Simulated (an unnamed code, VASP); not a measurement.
**Ge8N in VASP and in the unnamed code**

File INCAR:

```
ALGO     = Normal         # electronic algorithm
EDIFF    = 1E-6           # SCF threshold, eV
ENCUT    = 520            # plane-wave cutoff, eV
GGA      = CA             # functional
ISIF     = 2              # what is computed and relaxed
ISMEAR   = 0              # smearing method
LASPH    = True           # aspherical terms in the spheres
LCHARG   = False          # write CHGCAR
LREAL    = False          # projectors in reciprocal space
LWAVE    = False          # write WAVECAR
NBANDS   = 68             # bands
NELM     = 100            # most SCF steps
PREC     = Accurate       # precision mode
SIGMA    = 0.15           # smearing width, eV
```

Contents of KPOINTS:

```
k-points
0
Gamma
  6 6 6
```

The input POSCAR:

```
Ge8N
1.0
    5.6214248924      0.0000000000      0.0000000000
    0.0000000000     -5.6214248924      0.0000000000
    0.0000000000      0.0000000000     -5.6214248924
Ge N
8 1
Direct
    0.5000000000      0.0000000000      0.0000000000
    0.0000000000      0.5000000000      0.0000000000
    0.0000000000      0.0000000000      0.5000000000
    0.5000000000      0.5000000000      0.5000000000
    0.7500000000      0.7500000000      0.7500000000
    0.2500000000      0.2500000000      0.7500000000
    0.2500000000      0.7500000000      0.2500000000
    0.7500000000      0.2500000000      0.2500000000
    1.0833333333      0.6250000000      0.6250000000
```

Input for the unnamed code:

```yaml
crystal:
  lattice:
    - [5.6214248924, 0.0, 0.0]
    - [0.0, -5.6214248924, 0.0]
    - [0.0, 0.0, -5.6214248924]
  atoms:
    - { symbol: Ge, position: [0.5, 0.0, 0.0] }
    - { symbol: Ge, position: [0.0, 0.5, 0.0] }
    - { symbol: Ge, position: [0.0, 0.0, 0.5] }
    - { symbol: Ge, position: [0.5, 0.5, 0.5] }
    - { symbol: Ge, position: [0.75, 0.75, 0.75] }
    - { symbol: Ge, position: [0.25, 0.25, 0.75] }
    - { symbol: Ge, position: [0.25, 0.75, 0.25] }
    - { symbol: Ge, position: [0.75, 0.25, 0.25] }
    - { symbol: "N", position: [1.0833333333, 0.625, 0.625] }
basis:
  ecutwfc: 420
kpoints:
  mp_grid: { grid: [6, 6, 6] }
hamiltonian:
  xc: lda
  pseudopotentials: { kind: paw, paw: { folder: soft_1 } }
scf:
  occupations: { method: gaussian, width: 0.15 }
output:
  forces: true
  stress: true
  eigenvalues: true
  write_density: true
  write_potential: true
  elf: true
  volumetric_format: npy
```

Alike in both runs: task single point; functional LDA; k mesh 6 × 6 × 6; occupations gaussian, width 0.15 eV; no spin polarisation.

```csv
,VASP,unnamed code
version,VASP 6.6.1,unnamed code
potentials or method,"VASP PAW LDA potentials, release 64 (Ge_d, N)","scalar-relativistic, plane waves, PAW"
plane-wave cutoff (eV),520,420
valence electrons in the cell,117,117
```

The unnamed code gave:

- gap on the k mesh at the Fermi level (eV): none
- pressure (GPa): 1.7
- traceless stress, the component that is largest in VASP (GPa): 0.49
- rms of the force components (eV/Å): 0.363

Q: What did VASP give for the same quantities?

A: gap on the k mesh at the Fermi level (eV): none; pressure (GPa): 1.8; traceless stress, the component that is largest in VASP (GPa): 0.50; rms of the force components (eV/Å): 0.359.

The unnamed code warns that its potentials were made for another functional, while VASP's fit it. LDA's correlation is that of Perdew and Zunger in VASP and of Perdew and Wang (1992) in the unnamed code. Atom by atom the forces differ by 0.009 eV/Å (rms over components). A gap of «none» marks a metal or a gap that the smearing closes.

How long it took:

|  | VASP | unnamed code |
| --- | --- | --- |
| wall time | not given | 16 s |
| run on | 1 core | 4 threads |
| processor | Intel Xeon Platinum 8488C (Sapphire Rapids) | Intel Xeon 6975P-C (Granite Rapids) |
| launch command | `mpirun -np 1 vasp_std > vasp.out` | `dft run input.yaml --threads 4 --pin off --max-ram 8192MiB --backend cpu --events-out ev --progress --plain --runs-dir out` |

Each time is that of a single run on a host shared with other jobs, which can slow it. A run may also have computed things that aren't shown. The unnamed code was a development build. These times show the scale of the cost.
